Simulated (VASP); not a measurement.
Write the native input for VASP 6.6.1 that does the following.

* Task: single point
* Functional: HSE06
* Potentials or basis: VASP PAW PBE potentials, release 64 (K_sv, Br)
* Cutoff: 520 eV
* k mesh: 4 × 4 × 4
* Occupations: gaussian, width 0.01 eV
* Spin: non-collinear spin, zero start, spin-orbit coupling
* Starting moments: [[0.0, 0.0, 0.0], [0.0, 0.0, 0.0]] μB
* Dipole correction: no
* Grid for exact exchange (PRECFOCK): Normal
* Further INCAR settings: ALGO = Normal; EDIFF = 1e-07; NBANDS = 28
* Share of exact exchange: 0.25
* Screening parameter: 0.2079 1/Å

Crystal: KBr.

```
K Br
1.0
     0.00000    3.68830    3.68830
     3.68830    0.00000    3.68830
     3.68830    3.68830    0.00000
K Br
1 1
Direct
  0.00000 0.00000 0.00000
  0.25000 0.25000 0.25000
```

The input as run:

POSCAR

```
KBr
1.0
    0.0000000000      3.6882992884      3.6882992884
    3.6882992884      0.0000000000      3.6882992884
    3.6882992884      3.6882992884      0.0000000000
K Br
1 1
Direct
    0.0000000000      0.0000000000      0.0000000000
    0.2500000000      0.2500000000      0.2500000000
```

INCAR.step1

```
ALGO = Normal
EDIFF = 1E-5
ENCUT = 520
GGA = PE
GGA_COMPAT = False
ISIF = 2
ISMEAR = 0
KPAR = 2
LASPH = True
LCHARG = False
LORBIT = 11
LORBMOM = True
LREAL = False
LSORBIT = True
LWAVE = True
MAGMOM = 0 0 0 0 0 0
NBANDS = 28
NELM = 150
PREC = Accurate
SIGMA = 0.01
```

INCAR.step2

```
ALGO = Normal
EDIFF = 1E-7
ENCUT = 520
GGA = PE
GGA_COMPAT = False
HFSCREEN = 0.2079
ISIF = 2
ISMEAR = 0
ISTART = 1
KPAR = 2
LASPH = True
LCHARG = False
LHFCALC = True
LORBIT = 11
LORBMOM = True
LREAL = False
LSORBIT = True
LWAVE = False
MAGMOM = 0 0 0 0 0 0
NBANDS = 28
NELM = 150
PREC = Accurate
PRECFOCK = Normal
SIGMA = 0.01
```

KPOINTS

```
k-points
0
Gamma
  4 4 4
```

Potentials or basis: VASP PAW PBE potentials, release 64 (K_sv, Br).

The run is started by

```bash
$ cat potpaw_PBE.64/K_sv/POTCAR potpaw_PBE.64/Br/POTCAR > POTCAR
$ cp INCAR.step1 INCAR
$ mpirun -np 2 vasp_ncl > vasp.out
$ cp INCAR.step2 INCAR
$ mpirun -np 2 vasp_ncl > vasp.out
```

It gave:

* Pressure: 0.2 GPa
* Net moment: 0.00 μB per cell
* Valence electrons inside the program's atomic spheres: K 7.61; Br 4.93

Caveat: the k points lie up to 0.37 Å⁻¹ apart; the structure was generated, so it needn't be the stable form of KBr; the PAW data sets were made with another functional, which shifts forces and pressure a little.

Run time: 57 min on 2 MPI ranks on Intel(R) Xeon(R) Platinum 8259CL CPU @ 2.50GHz (Skylake/Cascade Lake), with other jobs on the host, peak memory 0.64 GiB a rank.
